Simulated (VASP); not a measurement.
# BaF2 (Fm-3m) in VASP: settings compared

Aim: see how the results for BaF2 move with the level of theory and the settings. Levels: PBE, LDA. Tasks: single point.

Everything below comes from runs of VASP 6.6.1. Logs are shortened: lines on timing, memory, paths and dates and some standing lists are left out, and cuts for length are marked.

## (1) The cell of the first run

Symmetry: Fm-3m, No. 225, cubic system. Conventional cell: a = 6.347 Å, b = 6.347 Å, c = 6.347 Å, α = 90.00°, β = 90.00°, γ = 90.00°. Ba (site symmetry m-3m) has 8 F at 2.75 Å within 3.6 Å. F (site symmetry -43m) has 4 Ba at 2.75 Å and 6 F at 3.17 Å within 3.6 Å.

## (2) Single point, PBE (strained)

Input file INCAR:

```
PREC = Accurate
ENCUT = 600
EDIFF = 1E-6
ISMEAR = 0
SIGMA = 0.02
LREAL = F
LASPH = T
NELM = 120
ALGO = Normal
ISIF = 2
LWAVE = F
LCHARG = F
GGA = PE
NBANDS = 19
GGA_COMPAT = F
```

Input file KPOINTS:

```
Automatic mesh
0
Gamma
  6 6 6
```

Input file POSCAR:

```
BaF2
1.0
    0.0000000000      3.1733351820      3.1733351820
    3.1733351820      0.0000000000      3.1733351820
    3.1733351820      3.1733351820      0.0000000000
Ba F
1 2
Direct
    0.0000000000      0.0000000000      0.0000000000
    0.2500000000      0.2500000000      0.2500000000
    0.7500000000      0.7500000000      0.7500000000
```

Potentials or basis: VASP PAW PBE potentials, release 64 (Ba_sv, F).

Launch:

```console
$ cat potpaw_PBE.64/Ba_sv/POTCAR potpaw_PBE.64/F/POTCAR > POTCAR
$ mpirun -np 1 vasp_std > vasp.out
```

OUTCAR:

```text
PREC = Accurate
   ENCUT = 600
   EDIFF = 1E-6
   ISMEAR = 0
   LREAL = F
   LASPH = T
   NELM = 120
   ISIF = 2
   GGA = PE

 ion  position               nearest neighbor table
   1  0.000  0.000  0.000-   3 2.75   3 2.75   3 2.75   2 2.75   3 2.75   2 2.75   2 2.75   2 2.75

   2  0.250  0.250  0.250-   1 2.75   1 2.75   1 2.75   1 2.75
   3  0.750  0.750  0.750-   1 2.75   1 2.75   1 2.75   1 2.75

  LATTYP: Found a face centered cubic cell.
 ALAT       =     6.3466703640

  Lattice vectors:

 A1 = (   0.0000000000,   3.1733351820,   3.1733351820)
 A2 = (   3.1733351820,   0.0000000000,   3.1733351820)
 A3 = (   3.1733351820,   3.1733351820,   0.0000000000)

Analysis of symmetry for initial positions (statically):
=====================================================================
 Subroutine PRICEL returns:
 Original cell was already a primitive cell.

 Routine SETGRP: Setting up the symmetry group for a
 face centered cubic supercell.

 Subroutine GETGRP returns: Found 48 space group operations
 (whereof 48 operations were pure point group operations)
 out of a pool of 48 trial point group operations.

The static configuration has the point symmetry O_h .

Analysis of symmetry for dynamics (positions and initial velocities):
=====================================================================
 Subroutine PRICEL returns:
 Original cell was already a primitive cell.

 Routine SETGRP: Setting up the symmetry group for a
 face centered cubic supercell.

 Subroutine GETGRP returns: Found 48 space group operations
 (whereof 48 operations were pure point group operations)
 out of a pool of 48 trial point group operations.

The dynamic configuration has the point symmetry O_h .

 Subroutine INISYM returns: Found 48 space group operations
 (whereof 48 operations are pure point group operations),
 and found     1 'primitive' translations

----------------------------------------------------------------------------------------

                                     Primitive cell

  volume of cell :      63.9113

  direct lattice vectors                    reciprocal lattice vectors
     0.000000000  3.173335182  3.173335182    -0.157562933  0.157562933  0.157562933
     3.173335182  0.000000000  3.173335182     0.157562933 -0.157562933  0.157562933
     3.173335182  3.173335182  0.000000000     0.157562933  0.157562933 -0.157562933

  length of vectors
     4.487773652  4.487773652  4.487773652     0.272907006  0.272907006  0.272907006

  position of ions in fractional coordinates (direct lattice)
     0.000000000  0.000000000  0.000000000
     0.250000000  0.250000000  0.250000000
     0.750000000  0.750000000  0.750000000

  ion indices of the primitive-cell ions
   primitive index   ion index
                 1           1
                 2           2
                 3           3

----------------------------------------------------------------------------------------

 KPOINTS: Automatic mesh

Automatic generation of k-mesh.
 Grid dimensions read from file:
 generate k-points for:    6    6    6

 Generating k-lattice:

  Cartesian coordinates                     Fractional coordinates (reciprocal lattice)
    -0.026260489  0.026260489  0.026260489     0.166666667  0.000000000  0.000000000
     0.026260489 -0.026260489  0.026260489     0.000000000  0.166666667  0.000000000
     0.026260489  0.026260489 -0.026260489     0.000000000  0.000000000  0.166666667

  Length of vectors
     0.045484501  0.045484501  0.045484501

  Shift w.r.t. Gamma in fractional coordinates (k-lattice)
     0.000000000  0.000000000  0.000000000

 Subroutine IBZKPT returns following result:
 ===========================================

 Found     16 irreducible k-points:

 Following reciprocal coordinates:
            Coordinates               Weight
  0.000000  0.000000  0.000000      1.000000
  0.166667  0.000000  0.000000      8.000000
  0.333333  0.000000  0.000000      8.000000
  0.500000  0.000000  0.000000      4.000000
  0.166667  0.166667  0.000000      6.000000
  0.333333  0.166667  0.000000     24.000000
[... 8 lines left out ...]
 -0.333333  0.333333  0.166667     24.000000
 -0.333333  0.500000  0.166667     12.000000
   k-points           NKPTS =     16   k-points in BZ     NKDIM =     16   number of bands    NBANDS=     19
   number of dos      NEDOS =    301   number of ions     NIONS =      3
   total plane-waves  NPLWV =  46656
   dimension x,y,z NGX =    36 NGY =   36 NGZ =   36
   dimension x,y,z NGXF=    72 NGYF=   72 NGZF=   72
   ions per type =               1   2
   NGX,Y,Z   is equivalent  to a cutoff of  13.34, 13.34, 13.34 a.u.
   NGXF,Y,Z  is equivalent  to a cutoff of  26.67, 26.67, 26.67 a.u.
 SYSTEM =  unknown system
   PREC   = accura    normal or accurate (medium, high low for compatibility)
   ISTART =      0    job   : 0-new  1-cont  2-samecut
   ICHARG =      2    charge: 1-file 2-atom 10-const
   ISPIN  =      1    spin polarized calculation?
   LNONCOLLINEAR =      F non collinear calculations
   LSORBIT =      F    spin-orbit coupling
   LASPH  =      T    aspherical Exc in radial PAW
   ENCUT  =  600.0 eV  44.10 Ry    6.64 a.u.   8.96  8.96  8.96*2*pi/ulx,y,z
   NELM   =    120;   NELMIN=  2; NELMDL= -5     # of ELM steps
   EDIFF  = 0.1E-05   stopping-criterion for ELM
   LREAL  =      F    real-space projection
   EDIFFG = 0.1E-04   stopping-criterion for IOM
   NSW    =      0    number of steps for IOM
   IBRION =     -1    ionic relax: 0-MD 1-quasi-New 2-CG
   NFREE  =      0    steps in history (QN), initial steepest desc. (CG)
   ISIF   =      2    stress and relaxation
   ISYM   =      2    0-nonsym 1-usesym 2-fastsym
   POTIM  = 0.5000    time-step for ionic-motion
   TEBEG  =    0.0;   TEEND  =   0.0 temperature during run
   PSTRESS=    0.0 pullay stress
   NELECT =      24.0000    total number of electrons
   NUPDOWN=      -1.0000    fix difference up-down
   EMIN   =  10.00;   EMAX   =-10.00  energy-range for DOS
   EFERMI =   0.00;   METHOD = LEGACY
   ISMEAR =     0;   SIGMA  =   0.02  broadening in eV -4-tet -1-fermi 0-gaus
   EFERMI_NEDOS =   21; number of points for ismear=-14 and -15
   IALGO  =     38    algorithm
   IMIX   =      4    mixing-type and parameters
     AMIX     =   0.40;   BMIX     =  1.00
     AMIX_MAG =   1.60;   BMIX_MAG =  1.00
  volume/ion in A,a.u.               =      21.30       143.76
  Fermi-wavevector in a.u.,A,eV,Ry     =   1.181098  2.231952 18.980028  1.394993
  Thomas-Fermi vector in A             =   2.317378
   LORBIT       =      0    0 simple, 1 ext, 2 COOP (PROOUT), +10 PAW based schemes
   GGA     = PE    functional components
   LHFCALC =     F    Hartree Fock is set to
   AEXX    =    0.0000 exact exchange contribution
   IVDW    =     0    specifies the selected vdW correction
   LEPSILON=     F    determine dielectric tensor
   LRPA    =     F    only Hartree local field effects (RPA)
 non-spin polarized calculation
 Gauss-broadening in eV      SIGMA  =   0.02
  energy-cutoff  :      600.00
  volume of cell :       63.91
 maximum number of plane-waves:      2158
   NGX = 17   NGY = 17   NGZ = 17

 number of electron      24.0000014 magnetization

 Free energy of the ion-electron system (eV)
  ---------------------------------------------------
  ext. energy  EPLUGINS =         0.00000000
  ---------------------------------------------------
  free energy    TOTEN  =       -17.12602575 eV

  energy without entropy =      -17.12602575  energy(sigma->0) =      -17.12602575

 E-fermi :  -2.1375     XC(G=0):  -8.3844

 val. band max:       -2.3422038929   @ k =  -0.1667   0.1667   0.0000
 cond. band min:       4.1199948252   @ k =   0.0000   0.0000   0.0000
 fundamental gap:      6.4621987181
 Fermi energy:        -2.1374571114

 k-point     1 :       0.0000    0.0000    0.0000
  band No.  band energies     occupation
      1     -25.6498      2.00000
      2     -21.1944      2.00000
      3     -21.1706      2.00000
      4     -10.5678      2.00000
      5     -10.5678      2.00000
      6     -10.5678      2.00000
[... 11 lines left out ...]
     18       8.4950      0.00000
     19      12.6361      0.00000

 k-point     2 :       0.1667    0.0000    0.0000
  band No.  band energies     occupation
      1     -25.6166      2.00000
      2     -21.2358      2.00000
      3     -21.1907      2.00000
      4     -10.6038      2.00000
      5     -10.5981      2.00000
      6     -10.5981      2.00000
[... 11 lines left out ...]
     18       8.5257      0.00000
     19      11.6038      0.00000

 k-point     3 :       0.3333    0.0000    0.0000
  band No.  band energies     occupation
      1     -25.5479      2.00000
      2     -21.3211      2.00000
      3     -21.2313      2.00000
      4     -10.6675      2.00000
      5     -10.6570      2.00000
      6     -10.6570      2.00000
[... 11 lines left out ...]
     18       8.6287      0.00000
     19      10.6013      0.00000

 k-point     4 :       0.5000    0.0000    0.0000
  band No.  band energies     occupation
      1     -25.5123      2.00000
      2     -21.3657      2.00000
      3     -21.2511      2.00000
      4     -10.6958      2.00000
      5     -10.6856      2.00000
      6     -10.6856      2.00000
[... 231 lines left out ...]
     18       9.4785      0.00000
     19      11.5100      0.00000

 k-point    15 :      -0.3333    0.3333    0.1667
  band No.  band energies     occupation
      1     -25.4771      2.00000
      2     -21.3541      2.00000
      3     -21.3254      2.00000
      4     -10.8262      2.00000
      5     -10.6666      2.00000
      6     -10.6652      2.00000
[... 11 lines left out ...]
     18      10.4913      0.00000
     19      10.9393      0.00000

 k-point    16 :      -0.3333    0.5000    0.1667
  band No.  band energies     occupation
      1     -25.4652      2.00000
      2     -21.3888      2.00000
      3     -21.3112      2.00000
      4     -10.8675      2.00000
      5     -10.7584      2.00000
      6     -10.5586      2.00000
[... 11 lines left out ...]
     18      11.3961      0.00000
     19      11.5478      0.00000

------------------------ aborting loop because EDIFF is reached ----------------------------------------

  FORCE on cell =-STRESS in cart. coord.  units (eV):
  Direction    XX          YY          ZZ          XY          YZ          ZX
  --------------------------------------------------------------------------------------
  -------------------------------------------------------------------------------------
  Total       -0.6393241     -0.6393241     -0.6393241     -0.0000000     -0.0000000     -0.0000000
  in kB      -16.0270583    -16.0270583    -16.0270583     -0.0000000     -0.0000000     -0.0000000
  external PRESSURE =     -16.0270583 kB  Pullay stress =       0.0000000 kB

 VOLUME and BASIS-vectors are now :
 -----------------------------------------------------------------------------
  energy-cutoff  :      600.00
  volume of cell :       63.91
      direct lattice vectors                 reciprocal lattice vectors
     0.000000000  3.173335182  3.173335182    -0.157562933  0.157562933  0.157562933
     3.173335182  0.000000000  3.173335182     0.157562933 -0.157562933  0.157562933
     3.173335182  3.173335182  0.000000000     0.157562933  0.157562933 -0.157562933

 POSITION                                       TOTAL-FORCE (eV/Angst)
 -----------------------------------------------------------------------------------
      0.00000      0.00000      0.00000        -0.000000      0.000000     -0.000000
      1.58667      1.58667      1.58667        -0.000000      0.000000      0.000000
      4.76000      4.76000      4.76000         0.000000     -0.000000      0.000000
 -----------------------------------------------------------------------------------
    total drift:                                0.000000      0.000000      0.000000

  FREE ENERGIE OF THE ION-ELECTRON SYSTEM (eV)
  ---------------------------------------------------
  free  energy   TOTEN  =       -17.1260257455 eV

  energy  without entropy=      -17.1260257455  energy(sigma->0) =      -17.12602575
```

Wall time 25 s (1 thread of Intel Xeon Platinum 8488C (Sapphire Rapids), shared host); peak memory 0.21 GiB.

What came out:

```
Free energy            : -17.1260 eV
Pressure               : -1.6 GPa
Band gap on the k mesh : 6.46 eV, indirect (least direct gap 6.51 eV)
```

Caveat: the cell differs from its parent crystal (strained); spin-orbit coupling is left out, which moves the levels of the heavy elements.

## (3) Single point, LDA (functional LDA, strained)

Input file INCAR:

```
SYSTEM = BaF2
PREC = Accurate ; ENCUT = 600
EDIFF = 1E-6 ; ISMEAR = 0
SIGMA = 0.02 ; LREAL = .FALSE.
LASPH = .TRUE. ; NELM = 120
ALGO = Normal ; ISIF = 2
LWAVE = .FALSE. ; LCHARG = .FALSE.
GGA = CA ; NBANDS = 19
GGA_COMPAT = .FALSE.
```

Input file KPOINTS:

```
Automatic mesh
0
G
  6 6 6
  0 0 0
```

Input file POSCAR:

```
BaF2
1.0
    0.0000000000      3.1446597195      3.1446597195
    3.1446597195      0.0000000000      3.1446597195
    3.1446597195      3.1446597195      0.0000000000
Ba F
1 2
Direct
    0.0000000000      0.0000000000      0.0000000000
    0.2500000000      0.2500000000      0.2500000000
    0.7500000000      0.7500000000      0.7500000000
```

Potentials or basis: VASP PAW LDA potentials, release 64 (Ba_sv, F).

Launch:

```console
$ cat potpaw_LDA.64/Ba_sv/POTCAR potpaw_LDA.64/F/POTCAR > POTCAR
$ mpirun -np 1 vasp_std > vasp.out
```

Wall time 21 s (1 thread of Intel Xeon Platinum 8488C (Sapphire Rapids), shared host); peak memory 0.17 GiB.

It converged, with:

* Free energy: -18.5297 eV
* Pressure: -5.5 GPa
* Band gap on the k mesh: 6.22 eV, indirect (least direct gap 6.28 eV)

Levels at points of the mesh, in eV from the valence-band top:
```csv
k point,band 8,band 9,band 10,band 11,band 12,band 13,band 14,band 15,band 16,band 17
"(0.00, 0.00, 0.00)",-1.41,-1.41,-0.06,-0.06,-0.06,6.22,8.93,8.93,10.99,10.99
"(0.50, 0.00, 0.00)",-1.02,-0.64,-0.35,-0.16,-0.16,8.70,8.89,8.89,9.23,11.23
"(0.50, 0.50, 0.00)",-0.35,-0.35,-0.31,-0.31,-0.09,6.94,8.68,10.40,11.61,11.61
```

Caveat: the cell differs from its parent crystal (functional LDA, strained); spin-orbit coupling is left out, which moves the levels of the heavy elements. A k mesh can miss the band edges.
